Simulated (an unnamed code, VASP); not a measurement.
# One calculation of C, two programs

INCAR

```
SYSTEM = C
PREC     = Accurate       ! precision mode
ENCUT    = 520            ! plane-wave cutoff, eV
EDIFF    = 1E-6           ! SCF threshold, eV
ISMEAR   = 0              ! smearing method
SIGMA    = 0.03           ! smearing width, eV
LREAL    = .FALSE.        ! projectors in reciprocal space
LASPH    = .TRUE.         ! aspherical terms in the spheres
NELM     = 60             ! most SCF steps
ALGO     = Normal         ! electronic algorithm
ISIF     = 2              ! what is computed and relaxed
LWAVE    = .FALSE.        ! write WAVECAR
LCHARG   = .FALSE.        ! write CHGCAR
GGA      = PE             ! functional
IVDW     = 12             ! dispersion correction
NBANDS   = 16             ! bands
```

The input KPOINTS:

```
regular mesh
0
G
  18 18 18
  0 0 0
```

File POSCAR:

```
C
1.0
    1.2509260163      0.7222224722      7.0386793458
   -1.2509260163      0.7222224722      7.0386793458
    0.0000000000     -1.4444449445      7.0386793458
C
4
Direct
    0.0811523517      0.0811523517      0.0811523517
    0.9188476483      0.9188476483      0.9188476483
    0.2521616043      0.2521616043      0.2521616043
    0.7478383957      0.7478383957      0.7478383957
```

Input for the unnamed code:

```yaml
crystal:
  lattice:
    - [1.2509260163, 0.7222224722, 7.0386793458]
    - [-1.2509260163, 0.7222224722, 7.0386793458]
    - [0.0, -1.4444449445, 7.0386793458]
  atoms:
    - { symbol: C, position: [0.0811523517, 0.0811523517, 0.0811523517] }
    - { symbol: C, position: [0.9188476483, 0.9188476483, 0.9188476483] }
    - { symbol: C, position: [0.2521616043, 0.2521616043, 0.2521616043] }
    - { symbol: C, position: [0.7478383957, 0.7478383957, 0.7478383957] }
basis:
  ecutwfc: 420
kpoints:
  mp_grid: { grid: [18, 18, 18] }
hamiltonian:
  xc: pbe
  dispersion: d3bj
scf:
  occupations: { method: gaussian, width: 0.03 }
output:
  forces: true
  stress: true
  eigenvalues: true
```

Change from the starting cell: strain +0.015 along x and y, +0.015 along z, atoms carried along.

Alike in both runs: task single point; functional PBE; dispersion D3(BJ); k mesh 18 × 18 × 18; occupations gaussian, width 0.03 eV; no spin polarisation.

```csv
,VASP,unnamed code
version,VASP 6.6.1,unnamed code
potentials or method,"VASP PAW PBE potentials, release 64 (C)","scalar-relativistic, plane waves, PAW"
plane-wave cutoff (eV),520,420
valence electrons in the cell,16,16
```

```csv
,VASP,unnamed code,unnamed code less VASP
gap on the k mesh at the Fermi level (eV),0.23,0.23,0.000
least direct gap on the mesh (eV),0.23,0.23,0.000
pressure (GPa),-11.2,-11.6,-0.39
"traceless stress, the component that is largest in VASP (GPa)",10.81,11.29,+0.476
```

Cost of the runs:

- unnamed code: 6.1 s of wall time on 2 threads of an Intel Xeon at 2.7 GHz, started by `dft run input.yaml --threads 2 --pin off --max-ram 5120MiB --backend cpu --events-out ev --progress --plain --runs-dir out`.

Each run was timed once on a shared host, so it is rough. A run may also have computed things that aren't shown. The unnamed code was a development build. These times show the scale of the cost.
